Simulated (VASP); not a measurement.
Set up this calculation in VASP 6.6.1, as the native input.

```yaml
Task: single point
Functional: LDA
Potentials_or_basis: VASP PAW LDA potentials, release 64 (Ba_sv, C)
Cutoff: 600 eV
k_mesh: 4 × 4 × 4
Occupations: gaussian, width 0.1 eV
Spin: no spin polarisation
Dipole_correction: no
Further_INCAR_settings: ALGO = Normal; EDIFF = 1e-06; NBANDS = 27
```

The structure of BaC2 lies in POSCAR:

```
BaC2
1.0
    3.8304700000     -2.3886270000      0.0000000000
    3.8304700000      2.3886270000      0.0000000000
   -2.8809290000      0.0000000000      7.8273930000
Ba C
2 4
Direct
    0.8102100000      0.1897900000      0.7500000000
    0.1897900000      0.8102100000      0.2500000000
    0.5859720000      0.8932780000      0.9455270000
    0.1067220000      0.4140280000      0.5544730000
    0.8932780000      0.5859720000      0.4455270000
    0.4140280000      0.1067220000      0.0544730000
```

These files were run (other wordings do the same):

INCAR

```
SYSTEM = BaC2
PREC = Accurate ; ENCUT = 600
EDIFF = 1E-6 ; ISMEAR = 0
SIGMA = 0.1 ; LREAL = .False.
LASPH = .True. ; NELM = 120
ALGO = Normal ; ISIF = 2
LWAVE = .False. ; LCHARG = .False.
NBANDS = 27 ; GGA_COMPAT = .False.
```

KPOINTS

```
Automatic mesh
0
Gamma
  4 4 4
  0 0 0
```

Potentials or basis: VASP PAW LDA potentials, release 64 (Ba_sv, C).

Command:

```sh
$ cat potpaw_LDA.64/Ba_sv/POTCAR potpaw_LDA.64/C/POTCAR > POTCAR
$ mpirun -np 1 vasp_std > vasp.out
```

Results of the run:

| Quantity | Value |
| --- | --- |
| Pressure | -3.6 GPa |
| Largest force | 0.503 eV/Å |
| Band gap on the k mesh | 1.96 eV (least direct gap 2.01 eV) |

Caveat: the cell stands under tension; spin-orbit coupling is left out, which moves the levels of the heavy elements.

It took 3.1 min on 1 thread of Intel Xeon 8259CL, on a shared host, peak memory 0.29 GiB.
